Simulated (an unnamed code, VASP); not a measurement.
# Se in VASP and in the unnamed code

The input INCAR:

```
ALGO = Normal
EDIFF = 1E-6
EDIFFG = -0.04
ENCUT = 600
GGA = PS
IBRION = 2
ISIF = 3
ISMEAR = 0
LASPH = T
LCHARG = F
LREAL = F
LWAVE = F
NELM = 60
NSW = 90
PREC = Accurate
SIGMA = 0.1
```

The input KPOINTS:

```
k-points
0
Gamma
  6 6 6
```

The input POSCAR:

```
Se
1.0
    5.5739670398      0.0000000000      0.0000000000
   -2.7869835199      4.8271970563      0.0000000000
    0.0000000000      0.0000000000      3.4170841418
Se
3
Direct
    0.0000000000      0.0000000000      0.0000000000
    0.3333333333      0.6666666667      0.5000000000
    0.6666666667      0.3333333333      0.5000000000
```

Input for the unnamed code:

```yaml
crystal:
  lattice:
    - [5.5739670398, 0.0, 0.0]
    - [-2.7869835199, 4.8271970563, 0.0]
    - [0.0, 0.0, 3.4170841418]
  atoms:
    - { symbol: Se, position: [0.0, 0.0, 0.0] }
    - { symbol: Se, position: [0.3333333333, 0.6666666667, 0.5] }
    - { symbol: Se, position: [0.6666666667, 0.3333333333, 0.5] }
basis:
  ecutwfc: 420
kpoints:
  mp_grid: { grid: [6, 6, 6] }
hamiltonian:
  xc: pbesol
scf:
  occupations: { method: gaussian, width: 0.1 }
  lower_state_search: "off"
output:
  forces: true
  stress: true
  eigenvalues: true
relax:
  adjacent_minimum: "off"
  f_tol: 0.04
  max_steps: 70
  cell: { stress_tol: 0.4 }
```

Alike in both runs: task relaxation of cell and atoms; functional PBEsol; k mesh 6 × 6 × 6; occupations gaussian, width 0.1 eV; no spin polarisation.

|  | VASP | unnamed code |
| --- | --- | --- |
| version | VASP 6.6.1 | unnamed code |
| potentials or method | VASP PAW PBE potentials, release 64 (Se), cutoff 600 eV | scalar-relativistic, plane waves, PAW |
| valence electrons in the cell | 18 | 48 |

|  | VASP | unnamed code | unnamed code less VASP |
| --- | --- | --- | --- |
| gap on the k mesh at the Fermi level, each at its own relaxed structure (eV) | none | none | - |
| relaxed volume (Å³/atom) | 24.97 | 19.69 | -5.280 |
| relaxed length of the cell vector where the two differ most in proportion (Å) | 6.022 | 5.065 | -0.9568 |

VASP's potentials were made for PBE, not for PBEsol. A gap of «none» marks a metal or a gap that the smearing closes. One of these differences is far larger than is usual between the two programs; its cause wasn't traced. VASP's potentials hold 18 valence electrons a cell and the unnamed code's 48, so a difference there can come from the potentials and not from the codes.

Noted on VASP's run: the volume moved by over 15 %.
